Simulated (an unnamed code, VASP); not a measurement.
**Ag in VASP and in the unnamed code**

File INCAR:

```
ALGO = Normal
EDIFF = 1E-6
ENCUT = 520
GGA = CA
ISIF = 2
ISMEAR = 1
LASPH = T
LCHARG = F
LREAL = F
LWAVE = F
NBANDS = 12
NELM = 100
PREC = Accurate
SIGMA = 1.0
```

File KPOINTS:

```
k-points
0
Gamma
  13 13 13
```

Contents of POSCAR:

```
Ag
1.0
    0.0000000000      1.9996579419      1.9996579419
    1.9996579419      0.0000000000      1.9996579419
    1.9996579419      1.9996579419      0.0000000000
Ag
1
Direct
    0.0000000000      0.0000000000      0.0000000000
```

Input for the unnamed code:

```yaml
crystal:
  lattice:
    - [0.0, 1.9996579419, 1.9996579419]
    - [1.9996579419, 0.0, 1.9996579419]
    - [1.9996579419, 1.9996579419, 0.0]
  atoms:
    - { symbol: Ag, position: [0.0, 0.0, 0.0] }
hamiltonian:
  xc: lda
  pseudopotentials:
    kind: paw
    paw:
      Ag: "pseudopotentials/Ag.paw"
basis:
  ecutwfc: 420
  fft_grid_basis: typed
kpoints:
  mp_grid: { grid: [13, 13, 13], shift: [0, 0, 0] }
magnetization:
  spin_polarized: false
scf:
  occupations: { method: methfessel_paxton, width: 1.0 }
  lower_state_search: "off"
output:
  stress: true
  write_density: true
  write_potential: true
  elf: true
  volumetric_format: npy
```

Alike in both runs: task single point; functional LDA; k mesh 13 × 13 × 13; occupations methfessel-paxton of order 1, width 1 eV; no spin polarisation.

|  | VASP | unnamed code |
| --- | --- | --- |
| version | VASP 6.6.1 | unnamed code |
| potentials or method | VASP PAW LDA potentials, release 64 (Ag), cutoff 520 eV | plane waves (420 eV) with PAW, scalar-relativistic |
| valence electrons in the cell | 11 | 19 |

```tsv
	VASP	unnamed code	unnamed code less VASP
pressure (GPa)	0.3	0.1	-0.15
```

LDA's correlation is that of Perdew and Zunger in VASP and of Perdew and Wang (1992) in the unnamed code. VASP's potentials hold 11 valence electrons a cell and the unnamed code's 19, so a difference there can come from the potentials and not from the codes.

How long it took:

- unnamed code: 0.78 s of wall time on 2 threads of an Intel Xeon 6975P-C (Granite Rapids), started by `dft run input.yaml --threads 2 --pin off --max-ram 5120MiB --backend cpu --events-out ev --progress --plain --runs-dir out`.

Each time is that of a single run on a shared host, so it is rough. A time includes anything else that the run computed. The unnamed code was a development build.
